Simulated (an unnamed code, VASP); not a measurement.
# Co in VASP and in the unnamed code

```xyz
4
Lattice="2.5074 0.0000 0.0000 1.2537 2.1715 0.0000 0.0000 0.0000 8.1398" Properties=species:S:1:pos:R:3 pbc="T T T"
Co    2.5074    1.4476    1.0175
Co    2.5074    1.4476    5.0874
Co    1.2537    0.7238    3.0524
Co    1.2537    0.7238    7.1223
```

Alike in both runs: task single point; functional PBE; k mesh 14 × 14 × 4; occupations fermi-dirac, width 0.08 eV; collinear spin.

|  | VASP | unnamed code |
| --- | --- | --- |
| version | VASP 6.6.1 | unnamed code |
| potentials or method | VASP PAW PBE potentials, release 64 (Co) | PAW with the unnamed code's default frozen-core files, scalar-relativistic |
| plane-wave cutoff (eV) | 520 | 420 |
| valence electrons in the cell | 36 | 68 |

The unnamed code gave:

```
pressure (GPa)                                                : -4.0
traceless stress, the component that is largest in VASP (GPa) : -0.71
net moment per atom (μB)                                      : 1.62
size of the moment on the site where the two differ most (μB) : 1.70
```

Question: Which values does VASP return?

Answer: Pressure (GPa): -4.7; traceless stress, the component that is largest in VASP (GPa): -0.77; net moment per atom (μB): 1.61; size of the moment on the site where the two differ most (μB): 1.63.

Site moments also hang on the region over which each program counts them. VASP's potentials hold 36 valence electrons a cell and the unnamed code's 68, so a difference there can come from the potentials and not from the codes. The unnamed code's warnings: seeded moment not kept.

How long it took:

|  | VASP | unnamed code |
| --- | --- | --- |
| wall time | not given | 191 s |
| run on | 1 core | 2 threads |
| processor | Intel Xeon 6975P-C (Granite Rapids) | Arm Neoverse V2 |
| launch command | `mpirun -np 1 vasp_std > vasp.out` | `dft run input.yaml --threads 2 --pin off --max-ram 6144MiB --backend cpu --events-out ev --progress --plain --runs-dir out` |

Each time is that of a single run on a shared host, so it is rough. A run may also have computed things that aren't shown. The unnamed code was a development build. These times show the scale of the cost.
